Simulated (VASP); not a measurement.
# As in VASP: single point with LDA

Aim: the single point of As with LDA.

Program: VASP 6.6.1. These are calculated values, not measurements. Logs are shortened: lines on timing, memory, paths and dates and some standing lists are left out, and cuts for length are marked.

## (1) The cell of the first run

The cell holds a slab with vacuum, 2 atoms: a = 3.539 Å, b = 3.539 Å, c = 22.280 Å, α = 90.00°, β = 90.00°, γ = 120.00°.

## (2) Single point, LDA

File INCAR:

```
  PREC = Accurate
  ENCUT = 400
  EDIFF = 1E-6
  ISMEAR = 0
  SIGMA = 0.04
  LREAL = F
  LASPH = T
  NELM = 120
  ALGO = Normal
  ISIF = 2
  LWAVE = F
  LCHARG = F
  LDIPOL = T
  IDIPOL = 3
  DIPOL = 0.5 0.5 0.626
  NBANDS = 12
  GGA_COMPAT = F
  NELMDL = -8
```

File KPOINTS:

```
regular mesh
0
Gamma
  12 12 1
```

File POSCAR:

```
As
1.0
    3.5388931521      0.0000000000      0.0000000000
   -1.7694465761      3.0647713710      0.0000000000
    0.0000000000      0.0000000000     22.2800000000
As
2
Direct
    0.3333333333      0.6666666667      0.5949424519
    0.0000000000      0.0000000000      0.6565405283
```

Potentials or basis: VASP PAW LDA potentials, release 64 (As).

The run is started by

```bash
> cat potpaw_LDA.64/As/POTCAR > POTCAR
> mpirun -np 1 vasp_std > vasp.out
```

OUTCAR:

```text
PREC = Accurate
   ENCUT = 400
   EDIFF = 1E-6
   ISMEAR = 0
   LREAL = F
   LASPH = T
   NELM = 120
   ISIF = 2
   NELMDL = -8

 ion  position               nearest neighbor table
   1  0.333  0.667  0.595-   2 2.46   2 2.46   2 2.46
   2  0.000  0.000  0.657-   1 2.46   1 2.46   1 2.46

  LATTYP: Found a hexagonal cell.
 ALAT       =     3.5388931521
 C/A-ratio  =     6.2957537971

  Lattice vectors:

 A1 = (   3.5388931521,   0.0000000000,   0.0000000000)
 A2 = (  -1.7694465761,   3.0647713710,   0.0000000000)
 A3 = (   0.0000000000,   0.0000000000,  22.2800000000)

Analysis of symmetry for initial positions (statically):
=====================================================================
 Subroutine PRICEL returns:
 Original cell was already a primitive cell.

 Routine SETGRP: Setting up the symmetry group for a
 hexagonal supercell.

 Subroutine GETGRP returns: Found 12 space group operations
 (whereof  6 operations were pure point group operations)
 out of a pool of 24 trial point group operations.

The static configuration has the point symmetry C_3v.
 The point group associated with its full space group is D_3d.

Analysis of symmetry for dynamics (positions and initial velocities):
=====================================================================
 Subroutine PRICEL returns:
 Original cell was already a primitive cell.

 Routine SETGRP: Setting up the symmetry group for a
 hexagonal supercell.

 Subroutine GETGRP returns: Found 12 space group operations
 (whereof  6 operations were pure point group operations)
 out of a pool of 24 trial point group operations.

The dynamic configuration has the point symmetry C_3v.
 The point group associated with its full space group is D_3d.

 Subroutine INISYM returns: Found 12 space group operations
 (whereof  6 operations are pure point group operations),
 and found     1 'primitive' translations

----------------------------------------------------------------------------------------

                                     Primitive cell

  volume of cell :     241.6466

  direct lattice vectors                    reciprocal lattice vectors
     3.538893152  0.000000000  0.000000000     0.282574228  0.163144307  0.000000000
    -1.769446576  3.064771371  0.000000000     0.000000000  0.326288613  0.000000000
     0.000000000  0.000000000 22.280000000     0.000000000  0.000000000  0.044883303

  length of vectors
     3.538893152  3.538893152 22.280000000     0.326288613  0.326288613  0.044883303

  position of ions in fractional coordinates (direct lattice)
     0.333333333  0.666666667  0.594942452
     0.000000000  0.000000000  0.656540528

  ion indices of the primitive-cell ions
   primitive index   ion index
                 1           1
                 2           2

----------------------------------------------------------------------------------------

 KPOINTS: regular mesh

Automatic generation of k-mesh.
 Grid dimensions read from file:
 generate k-points for:   12   12    1

 Generating k-lattice:

  Cartesian coordinates                     Fractional coordinates (reciprocal lattice)
     0.023547852  0.013595359  0.000000000     0.083333333 -0.000000000  0.000000000
     0.000000000  0.027190718  0.000000000     0.000000000  0.083333333  0.000000000
     0.000000000  0.000000000  0.044883303     0.000000000  0.000000000  1.000000000

  Length of vectors
     0.027190718  0.027190718  0.044883303

  Shift w.r.t. Gamma in fractional coordinates (k-lattice)
     0.000000000  0.000000000  0.000000000

 Subroutine IBZKPT returns following result:
 ===========================================

 Found     19 irreducible k-points:

 Following reciprocal coordinates:
            Coordinates               Weight
  0.000000  0.000000  0.000000      1.000000
  0.083333  0.000000  0.000000      6.000000
  0.166667 -0.000000  0.000000      6.000000
  0.250000 -0.000000  0.000000      6.000000
  0.333333  0.000000  0.000000      6.000000
  0.416667  0.000000  0.000000      6.000000
[... 11 lines left out ...]
  0.333333  0.250000  0.000000     12.000000
  0.333333  0.333333  0.000000      2.000000
   k-points           NKPTS =     19   k-points in BZ     NKDIM =     19   number of bands    NBANDS=     12
   number of dos      NEDOS =    301   number of ions     NIONS =      2
   total plane-waves  NPLWV =  86400
   dimension x,y,z NGX =    24 NGY =   24 NGZ =  150
   dimension x,y,z NGXF=    48 NGYF=   48 NGZF=  300
   ions per type =               2
   NGX,Y,Z   is equivalent  to a cutoff of  11.27, 11.27, 11.19 a.u.
   NGXF,Y,Z  is equivalent  to a cutoff of  22.55, 22.55, 22.39 a.u.
 SYSTEM =  unknown system
   PREC   = accura    normal or accurate (medium, high low for compatibility)
   ISTART =      0    job   : 0-new  1-cont  2-samecut
   ICHARG =      2    charge: 1-file 2-atom 10-const
   ISPIN  =      1    spin polarized calculation?
   LNONCOLLINEAR =      F non collinear calculations
   LSORBIT =      F    spin-orbit coupling
   LASPH  =      T    aspherical Exc in radial PAW
   ENCUT  =  400.0 eV  29.40 Ry    5.42 a.u.   5.77  5.77 36.33*2*pi/ulx,y,z
   NELM   =    120;   NELMIN=  2; NELMDL= -8     # of ELM steps
   EDIFF  = 0.1E-05   stopping-criterion for ELM
   LREAL  =      F    real-space projection
   EDIFFG = 0.1E-04   stopping-criterion for IOM
   NSW    =      0    number of steps for IOM
   IBRION =     -1    ionic relax: 0-MD 1-quasi-New 2-CG
   NFREE  =      0    steps in history (QN), initial steepest desc. (CG)
   ISIF   =      2    stress and relaxation
   ISYM   =      2    0-nonsym 1-usesym 2-fastsym
   POTIM  = 0.5000    time-step for ionic-motion
   TEBEG  =    0.0;   TEEND  =   0.0 temperature during run
   PSTRESS=    0.0 pullay stress
   NELECT =      10.0000    total number of electrons
   NUPDOWN=      -1.0000    fix difference up-down
   EMIN   =  10.00;   EMAX   =-10.00  energy-range for DOS
   EFERMI =   0.00;   METHOD = LEGACY
   ISMEAR =     0;   SIGMA  =   0.04  broadening in eV -4-tet -1-fermi 0-gaus
   EFERMI_NEDOS =   21; number of points for ismear=-14 and -15
   IALGO  =     38    algorithm
   IMIX   =      4    mixing-type and parameters
     AMIX     =   0.40;   BMIX     =  1.00
     AMIX_MAG =   1.60;   BMIX_MAG =  1.00
  volume/ion in A,a.u.               =     120.82       815.36
  Fermi-wavevector in a.u.,A,eV,Ry     =   0.566258  1.070073  4.362687  0.320648
  Thomas-Fermi vector in A             =   1.604579
   LORBIT       =      0    0 simple, 1 ext, 2 COOP (PROOUT), +10 PAW based schemes
   GGA     = CA    functional components
   LHFCALC =     F    Hartree Fock is set to
   AEXX    =    0.0000 exact exchange contribution
   IVDW    =     0    specifies the selected vdW correction
   LEPSILON=     F    determine dielectric tensor
   LRPA    =     F    only Hartree local field effects (RPA)
 non-spin polarized calculation
 Gauss-broadening in eV      SIGMA  =   0.04
  energy-cutoff  :      400.00
  volume of cell :      241.65
 maximum number of plane-waves:      4418
 NGX is ok and might be reduce to    24

 dipolmoment           0.000000      0.000000     -0.000000 electrons x Angstroem

 number of electron      10.0000002 magnetization

 dipolmoment           0.000000      0.000000      0.000001 electrons x Angstroem

 Free energy of the ion-electron system (eV)
  ---------------------------------------------------
  ext. energy  EPLUGINS =         0.00000000
  ---------------------------------------------------
  free energy    TOTEN  =       -10.45864637 eV

  energy without entropy =      -10.45864637  energy(sigma->0) =      -10.45864637

 E-fermi :  -3.5813     XC(G=0):  -2.4351

 val. band max:       -3.8093536218   @ k =   0.0000   0.0000   0.0000
 cond. band min:      -2.2887142516   @ k =   0.3333   0.0000   0.0000
 fundamental gap:      1.5206393702
 Fermi energy:        -3.5812817308

 k-point     1 :       0.0000    0.0000    0.0000
  band No.  band energies     occupation
      1     -17.7184      2.00000
      2     -11.0566      2.00000
      3      -4.4624      2.00000
      4      -3.8094      2.00000
      5      -3.8094      2.00000
      6      -1.7634      0.00000
      7      -0.2096      0.00000
      8      -0.2096      0.00000
      9       1.1843      0.00000
     10       1.5147      0.00000
     11       2.1098      0.00000
     12       2.5195      0.00000

 k-point     2 :       0.0833    0.0000    0.0000
  band No.  band energies     occupation
      1     -17.6211      2.00000
      2     -11.0334      2.00000
      3      -4.7658      2.00000
      4      -4.4080      2.00000
      5      -4.0327      2.00000
      6      -1.1330      0.00000
      7      -0.3104      0.00000
      8       0.0220      0.00000
      9       1.3253      0.00000
     10       1.6255      0.00000
     11       2.2176      0.00000
     12       2.6338      0.00000

 k-point     3 :       0.1667   -0.0000    0.0000
  band No.  band energies     occupation
      1     -17.3318      2.00000
      2     -11.0149      2.00000
      3      -6.1840      2.00000
      4      -4.5238      2.00000
      5      -4.2810      2.00000
      6      -1.5392      0.00000
      7       0.4357      0.00000
      8       0.4729      0.00000
      9       1.6656      0.00000
     10       1.9706      0.00000
     11       2.5322      0.00000
     12       2.9585      0.00000
[... 211 lines left out ...]
 k-point    18 :       0.3333    0.2500    0.0000
  band No.  band energies     occupation
      1     -14.6132      2.00000
      2     -13.3138      2.00000
      3      -8.2410      2.00000
      4      -6.3817      2.00000
      5      -5.4017      2.00000
      6      -1.6561      0.00000
      7       0.3265      0.00000
      8       0.9919      0.00000
      9       3.9522      0.00000
     10       4.5734      0.00000
     11       4.9808      0.00000
     12       5.4748      0.00000

 k-point    19 :       0.3333    0.3333    0.0000
  band No.  band energies     occupation
      1     -13.9447      2.00000
      2     -13.9447      2.00000
      3      -8.4963      2.00000
      4      -5.8638      2.00000
      5      -5.8638      2.00000
      6      -1.9272      0.00000
      7       0.8544      0.00000
      8       0.8544      0.00000
      9       4.2412      0.00000
     10       5.2388      0.00000
     11       5.2388      0.00000
     12       6.0191      0.00000

------------------------ aborting loop because EDIFF is reached ----------------------------------------

 vacuum level on the upper side and lower side of the slab       (xc-potential included)        -0.010        -0.010

  FORCE on cell =-STRESS in cart. coord.  units (eV):
  Direction    XX          YY          ZZ          XY          YZ          ZX
  --------------------------------------------------------------------------------------
  -------------------------------------------------------------------------------------
  Total       -0.2050810     -0.2050810      0.2062234      0.0000000      0.0000000      0.0000000
  in kB       -1.3597381     -1.3597381      1.3673129      0.0000000      0.0000000      0.0000000
  external PRESSURE =      -0.4507211 kB  Pullay stress =       0.0000000 kB

 VOLUME and BASIS-vectors are now :
 -----------------------------------------------------------------------------
  energy-cutoff  :      400.00
  volume of cell :      241.65
      direct lattice vectors                 reciprocal lattice vectors
     3.538893152  0.000000000  0.000000000     0.282574228  0.163144307  0.000000000
    -1.769446576  3.064771371  0.000000000     0.000000000  0.326288613  0.000000000
     0.000000000  0.000000000 22.280000000     0.000000000  0.000000000  0.044883303

 POSITION                                       TOTAL-FORCE (eV/Angst)
 -----------------------------------------------------------------------------------
     -0.00000      2.04318     13.25532         0.000000      0.000000     -0.155531
      0.00000      0.00000     14.62772        -0.000000     -0.000000      0.155531
 -----------------------------------------------------------------------------------
    total drift:                                0.000000     -0.000000     -0.000001

  FREE ENERGIE OF THE ION-ELECTRON SYSTEM (eV)
  ---------------------------------------------------
  free  energy   TOTEN  =       -10.4586463685 eV

  energy  without entropy=      -10.4586463685  energy(sigma->0) =      -10.45864637

 vacuum level on the upper side and lower side of the slab         1.783         1.783
```

Wall time 39 s (1 thread of Intel Xeon 8481C, shared host); peak memory 0.22 GiB.

Results:

- Free energy: -10.4586 eV
- Largest force: 0.156 eV/Å
- Band gap on the k mesh: 1.52 eV (least direct gap 2.05 eV)

Forces in eV/Å, atoms in the order of the input:
```
As   0.000  0.000 -0.156
As   0.000  0.000  0.156
```
